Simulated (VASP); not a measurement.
Here is a VASP 6.6.1 calculation.

File INCAR:

```
SYSTEM = MnB6
  PREC = Accurate
  ENCUT = 520
  EDIFF = 1E-6
  ISMEAR = 0
  SIGMA = 0.2
  LREAL = .False.
  LASPH = .True.
  NELM = 80
  ALGO = Normal
  ISIF = 2
  LWAVE = .False.
  LCHARG = .True.
  GGA = PE
  LELF = .True.
  LVHAR = .True.
  NBANDS = 24
```

Contents of KPOINTS:

```
regular mesh
0
Gamma
  6 6 6
  0 0 0
```

Contents of POSCAR:

```
MnB6
1.0
   -0.0326703406      0.0000000000      3.6040253812
   -2.9546076306      2.4425261254     -0.0011719706
   -2.9546076306     -2.4425261254     -0.0011719706
Mn B
1 6
Direct
    1.0000000000      1.0000000000      0.0000000000
    0.7527808411      0.5371713247      0.9233275265
    0.2472191589      0.0766724735      0.4628286753
    0.2472191589      0.4628286753      0.0766724735
    0.7527808411      0.9233275265      0.5371713247
    0.5000000000      0.7865906718      0.2134093282
    0.5000000000      0.2134093282      0.7865906718
```

Potentials or basis: VASP PAW PBE potentials, release 64 (Mn_pv, B).

Run with:

```sh
$ cat potpaw_PBE.64/Mn_pv/POTCAR potpaw_PBE.64/B/POTCAR > POTCAR
$ mpirun -np 1 vasp_std > vasp.out
```

**Question.** Estimate the band gap on the k mesh.

**Answer.** Zero (an odd number of electrons rules out a gap without spin polarisation).

**Question.** Estimate the largest force.

**Answer.** 0.037 eV/Å.

**Question.** Estimate the pressure.

**Answer.** 0.0 GPa.

Stress tensor (GPa, compression positive):
```
 0.19  0.00 -0.15
 0.00  0.04  0.00
-0.15  0.00 -0.08
```

Caveat: the run has no spin polarisation. Spin polarisation is off, so any magnetic state and its effect on volume and gap are missing.

Run time: the PBE single point behind this (7 atoms in its input) took 2.5 min on one MPI rank of Intel Xeon 8259CL. The host was shared with other jobs.
